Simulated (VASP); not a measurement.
Input of a VASP 6.6.1 run:

File POSCAR:

```
NbP
1.0
    3.3144580917     -0.0000000289      0.0000000000
   -1.6572290208      2.8704049216      0.0000000000
    0.0000000000      0.0000000000      6.7227340000
Nb P
2 2
Direct
    0.0000000000      0.0000000000      0.0000000000
    0.0000000000      0.0000000000      0.5000000000
    0.3333333333      0.6666666667      0.2500000000
    0.6666666667      0.3333333333      0.7500000000
```

The input INCAR.step1:

```
SYSTEM = NbP
ALGO     = Normal         ! electronic algorithm
EDIFF    = 1E-4           ! SCF threshold, eV
ENCUT    = 520            ! plane-wave cutoff, eV
GGA      = PE             ! functional
ISMEAR   = 0              ! smearing method
LASPH    = .TRUE.         ! aspherical terms in the spheres
LCHARG   = .FALSE.        ! write CHGCAR
LREAL    = .FALSE.        ! projectors in reciprocal space
LWAVE    = .TRUE.         ! write WAVECAR
NBANDS   = 26             ! bands
NELM     = 100            ! most SCF steps
PREC     = Accurate       ! precision mode
SIGMA    = 0.1            ! smearing width, eV
```

Contents of INCAR.step2:

```
SYSTEM = NbP
ALGO     = Normal         ! electronic algorithm
EDIFF    = 1E-7           ! SCF threshold, eV
ENCUT    = 520            ! plane-wave cutoff, eV
ISIF     = 2              ! what is computed and relaxed
ISMEAR   = 0              ! smearing method
ISTART   = 1            
LASPH    = .TRUE.         ! aspherical terms in the spheres
LCHARG   = .TRUE.         ! write CHGCAR
LELF     = .TRUE.         ! ELF
LMIXTAU  = .TRUE.       
LREAL    = .FALSE.        ! projectors in reciprocal space
LVHAR    = .TRUE.       
LWAVE    = .FALSE.        ! write WAVECAR
METAGGA  = R2SCAN         ! meta-GGA
NBANDS   = 26             ! bands
NELM     = 100            ! most SCF steps
PREC     = Accurate       ! precision mode
SIGMA    = 0.1            ! smearing width, eV
```

Contents of KPOINTS:

```
k-points
0
G
  18 18 8
  0 0 0
```

Potentials or basis: VASP PAW PBE potentials, release 64 (Nb_sv, P).

Command:

```sh
$ cat potpaw_PBE.64/Nb_sv/POTCAR potpaw_PBE.64/P/POTCAR > POTCAR
$ cp INCAR.step1 INCAR
$ mpirun -np 1 vasp_std > vasp.out
$ cp INCAR.step2 INCAR
$ mpirun -np 1 vasp_std > vasp.out
```

Predict the pressure.

-1.0 GPa.

Predict the band gap on the k mesh.

zero (bands 18 and 19 overlap by 0.52 eV).

Stress tensor (GPa, compression positive):
```
-0.35  0.00  0.00
 0.00 -0.35  0.00
 0.00  0.00 -2.37
```

Caveat: the PAW data sets were made with another functional, which shifts forces and pressure a little.

Cost: the r2SCAN single point behind this (4 atoms in its input) took 53 min on one MPI rank of virtual AMD Turin. The host was shared with other jobs, which can slow a run.
